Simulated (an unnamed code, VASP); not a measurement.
# Two plane-wave programs on BaF2

The input INCAR:

```
PREC = Accurate
ENCUT = 600
EDIFF = 1E-7
ISMEAR = -1
SIGMA = 0.05
LREAL = F
LASPH = T
NELM = 120
ALGO = Normal
ISIF = 3
LWAVE = F
LCHARG = F
GGA = PE
IBRION = 2
NSW = 60
EDIFFG = -0.01
GGA_COMPAT = F
NELMIN = 4
```

Contents of KPOINTS:

```
Automatic mesh
0
Gamma
  8 8 8
```

The input POSCAR:

```
BaF2
1.0
    0.0000000000      3.1000500000      3.1000500000
    3.1000500000      0.0000000000      3.1000500000
    3.1000500000      3.1000500000      0.0000000000
Ba F
1 2
Direct
    0.0000000000      0.0000000000      0.0000000000
    0.7500000000      0.7500000000      0.7500000000
    0.2500000000      0.2500000000      0.2500000000
```

File input.yaml:

```yaml
crystal:
  lattice:
    - [0.0, 3.10005, 3.10005]
    - [3.10005, 0.0, 3.10005]
    - [3.10005, 3.10005, 0.0]
  atoms:
    - { symbol: Ba, position: [0.0, 0.0, 0.0] }
    - { symbol: F, position: [0.75, 0.75, 0.75] }
    - { symbol: F, position: [0.25, 0.25, 0.25] }
hamiltonian:
  xc: pbe
  pseudopotentials: { kind: paw, source: jth }
kpoints:
  mp_grid: { grid: [8, 8, 8] }
scf:
  occupations: { method: fermi_dirac, width: 0.05 }
output:
  forces: true
  stress: true
  eigenvalues: true
relax:
  f_tol: 0.01
  max_steps: 40
  cell: { stress_tol: 0.05 }
```

Alike in both runs: task relaxation of cell and atoms; functional PBE; k mesh 8 × 8 × 8; occupations fermi-dirac, width 0.05 eV; no spin polarisation.

```csv
,VASP,unnamed code
version,VASP 6.6.1,unnamed code
potentials or method,"VASP PAW PBE potentials, release 64 (Ba_sv, F)",JTH PAW
plane-wave cutoff (eV),600,1500
valence electrons in the cell,24,24
```

|  | VASP | unnamed code | unnamed code less VASP |
| --- | --- | --- | --- |
| gap on the k mesh at the Fermi level, each at its own relaxed structure (eV) | 6.60 | 6.61 | +0.011 |
| relaxed volume (Å³/atom) | 20.65 | 20.64 | -0.012 |
| relaxed length of the cell vector where the two differ most in proportion (Å) | 4.442 | 4.441 | -0.0009 |

Neither program's run includes spin-orbit coupling. Noted on the unnamed code's run: this set's barium file shifts pressures by 1.5 GPa and gaps by 0.1 eV against other sets; the plane-wave basis is chosen anew once the cell has moved, so the energies of steps on either side of that aren't comparable.

Cost of the runs:

|  | VASP | unnamed code |
| --- | --- | --- |
| wall time | not given | 17 s |
| run on | 1 core | 2 threads |
| processor | Intel Xeon 8259CL | Arm Neoverse V2 |
| launch command | `mpirun -np 1 vasp_std > vasp.out` | `dft run input.yaml --threads 2 --pin off --max-ram 5632MiB --backend cpu --events-out ev --progress --plain --runs-dir out` |

Each time is that of a single run on a shared host, so it is rough. The unnamed code's time covers its whole relaxation, of 4 steps. The unnamed code was a development build.
